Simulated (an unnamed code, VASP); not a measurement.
# One calculation of YRh2, two programs

```
CELL_PARAMETERS angstrom
0.00000 3.69087 3.69087
3.69087 0.00000 3.69087
3.69087 3.69087 0.00000
ATOMIC_POSITIONS crystal
Y 0.00000 0.00000 0.00000
Y 0.25000 0.25000 0.25000
Rh 0.62500 0.62500 0.62500
Rh 0.12500 0.62500 0.62500
Rh 0.62500 0.62500 0.12500
Rh 0.62500 0.12500 0.62500
```

Alike in both runs: functional LDA; k mesh 8 × 8 × 8; occupations fermi-dirac, width 0.05 eV; no spin polarisation.

The unnamed code relaxed the structure, and its values are those at the end. VASP's run is a single point on that final structure, the one shown.

```csv
,VASP,unnamed code
version,VASP 6.6.1,unnamed code
potentials or method,"VASP PAW LDA potentials, release 64 (Y_sv, Rh_pv)","PAW with the unnamed code's default frozen-core files, scalar-relativistic"
plane-wave cutoff (eV),500,420
valence electrons in the cell,82,90
```

```tsv
	VASP	unnamed code	unnamed code less VASP
pressure (GPa)	0.4	0.0	-0.40
```

LDA's correlation is that of Perdew and Zunger in VASP and of Perdew and Wang (1992) in the unnamed code. VASP's potentials hold 82 valence electrons a cell and the unnamed code's 90, so a difference there can come from the potentials and not from the codes.

How long it took:

|  | unnamed code | VASP |
| --- | --- | --- |
| wall time | 30 s | not given |
| run on | 2 threads | 1 core |
| processor | Arm Neoverse V1 | Intel Xeon Platinum 8488C (Sapphire Rapids) |
| launch command | `dft run input.yaml --threads 2 --pin off --max-ram 5120MiB --backend cpu --events-out ev --progress --plain --runs-dir out` | `mpirun -np 1 vasp_std > vasp.out` |

Each run was timed once on a host shared with other jobs, which can slow it. The unnamed code's time covers its whole relaxation, of 6 steps. The unnamed code was a development build. These times show the scale of the cost.
